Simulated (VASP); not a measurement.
Write the native input for VASP 6.6.1 that does the following.

```yaml
Task: relaxation of cell and atoms
Functional: LDA
Potentials_or_basis: VASP PAW LDA potentials, release 64 (K_sv)
Cutoff: 500 eV
k_mesh: 6 × 6 × 6
Occupations: gaussian, width 0.02 eV
Spin: no spin polarisation
Dipole_correction: no
Further_INCAR_settings: ALGO = Normal; EDIFF = 1e-07; IBRION = 2; EDIFFG = -0.01; NSW = 80; ISIF = 3
```

The structure of K lies in POSCAR:

```
K
1.0
    4.5249830000      0.0000000000      0.0000000000
   -1.5083276194      4.2661949021      0.0000000000
   -1.5083276194     -2.1330973508      3.6946332206
K
1
Direct
    0.0000000000      0.0000000000      0.0000000000
```

The input as run:

INCAR

```
PREC = Accurate ; ENCUT = 500
EDIFF = 1E-7 ; ISMEAR = 0
SIGMA = 0.02 ; LREAL = F
LASPH = T ; NELM = 120
ALGO = Normal ; ISIF = 3
LWAVE = F ; LCHARG = F
IBRION = 2 ; NSW = 80
EDIFFG = -0.01 ; GGA_COMPAT = F
NELMIN = 4
```

KPOINTS

```
Automatic mesh
0
Gamma
  6 6 6
```

Potentials or basis: VASP PAW LDA potentials, release 64 (K_sv).

Launch:

```bash
$ cat potpaw_LDA.64/K_sv/POTCAR > POTCAR
$ mpirun -np 1 vasp_std > vasp.out
```

Results of the run:

```
Relaxed volume                        : 64.36 Å³/atom
Relaxed cell                          : a = 4.373 Å, b = 4.373 Å, c = 4.373 Å, α = 109.47°, β = 109.47°, γ = 109.47°
Space group after relaxing (to 0.1 Å) : Im-3m (No. 229)
Energy gained by relaxing             : 8.7 meV/atom
Ionic steps                           : 4
Pressure after relaxing               : 0.0 GPa
Band gap on the k mesh                : zero (an odd number of electrons rules out a gap without spin polarisation)
```

Wall time 23 s on 1 thread of Intel(R) Xeon(R) Processor (Emerald Rapids), with other jobs on the host, peak memory 0.18 GiB.
